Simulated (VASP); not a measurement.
Write the native input for VASP 6.6.1 that does the following.

- Task: single point
- Functional: r2SCAN
- Potentials or basis: VASP PAW PBE potentials, release 64 (Fe)
- Cutoff: 660 eV
- k mesh: 12 × 12 × 12
- Occupations: fermi-dirac, width 0.05 eV
- Spin: collinear spin, ferromagnetic start
- Starting moments: [4.85] μB
- Fixed moment: 4.85 μB
- Dipole correction: no
- Further INCAR settings: ALGO = Normal; EDIFF = 1e-06; NBANDS = 14

The system is Fe.

```
Fe
1.0
    -1.43571    1.43571    1.43571
     1.43571   -1.43571    1.43571
     1.43571    1.43571   -1.43571
Fe
1
Direct
  0.00000 0.00000 0.00000
```

One way to write it, as run:

POSCAR

```
Fe
1.0
   -1.4357100000      1.4357100000      1.4357100000
    1.4357100000     -1.4357100000      1.4357100000
    1.4357100000      1.4357100000     -1.4357100000
Fe
1
Direct
    0.0000000000      0.0000000000      0.0000000000
```

INCAR.step1

```
PREC = Accurate ; ENCUT = 660
ISMEAR = -1 ; SIGMA = 0.05
LREAL = F ; LASPH = T
NELM = 200 ; ISPIN = 2
MAGMOM = 4.85 ; NUPDOWN = 4.85
LMAXMIX = 4 ; NBANDS = 14
GGA = PE ; ALGO = Normal
EDIFF = 1E-5 ; LWAVE = T
LCHARG = F ; GGA_COMPAT = F
```

INCAR.step2

```
PREC = Accurate ; ENCUT = 660
EDIFF = 1E-6 ; ISMEAR = -1
SIGMA = 0.05 ; LREAL = F
LASPH = T ; NELM = 200
ALGO = Normal ; ISIF = 2
LWAVE = F ; LCHARG = F
ISPIN = 2 ; MAGMOM = 4.85
LORBIT = 11 ; NUPDOWN = 4.85
LMAXMIX = 4 ; METAGGA = R2SCAN
LMIXTAU = T ; NBANDS = 14
ISTART = 1 ; GGA_COMPAT = F
```

KPOINTS

```
Automatic mesh
0
Gamma
  12 12 12
```

Potentials or basis: VASP PAW PBE potentials, release 64 (Fe).

Launch:

```bash
$ cat potpaw_PBE.64/Fe/POTCAR > POTCAR
$ cp INCAR.step1 INCAR
$ mpirun -np 1 vasp_std > vasp.out
$ cp INCAR.step2 INCAR
$ mpirun -np 1 vasp_std > vasp.out
```

It gave:

```yaml
Pressure: 109.1 GPa
Net_moment: 4.85 μB per cell
Site_moments: Fe +4.59 μB
Valence_electrons_inside_the_program's_atomic_spheres: Fe 7.15
```

Caveat: the cell stands under pressure; the PAW data sets were made with another functional, which shifts forces and pressure a little; the total moment is fixed, so each spin has its own Fermi level and the state may be an excited one.

It took 2.1 min on 1 thread of Intel Xeon 8481C, on a shared host, peak memory 0.17 GiB.
